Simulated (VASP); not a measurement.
The system is Re.

```
Re
1.0
     0.00000    1.94430    1.94430
     1.94430    0.00000    1.94430
     1.94430    1.94430    0.00000
Re
1
Direct
  0.00000 0.00000 0.00000
```

This isn't the form of Re at room conditions, which is hcp.

- Program: VASP 6.6.1
- Task: relaxation of cell and atoms
- Functional: LDA
- Potentials or basis: VASP PAW LDA potentials, release 64 (Re)
- Cutoff: 600 eV
- k mesh: 8 × 8 × 8
- Occupations: gaussian, width 0.1 eV
- Spin: no spin polarisation

At the start: pressure -7.6 GPa; volume 14.70 Å³/atom.

Task: Where does the relaxation end?

Result: Over 3 steps the energy falls by 6.8 meV/atom and the volume is 14.43 Å³/atom (-1.8 %); space group Fm-3m (No. 225, to 0.1 Å) before and after.

The path:
```tsv
step	energy change (eV)	largest force (eV/Å)	pressure (GPa)	volume (Å³)
1	0.0000	0.0000	-7.60	14.70
2	0.1315	0.0000	41.46	13.27
3	-0.0068	0.0000	-0.30	14.43
```

Final structure:
```
Re
1.0
     0.00000    1.93233    1.93233
     1.93233    0.00000    1.93233
     1.93233    1.93233    0.00000
Re
1
Direct
  0.00000 0.00000 0.00000
```

Time and hardware: the LDA cell relaxation behind this needed 8.9 s of wall time on one MPI rank of Intel Xeon 8481C. The command was `mpirun -np 1 vasp_std > vasp.out`. The host was shared, so the time is rough.
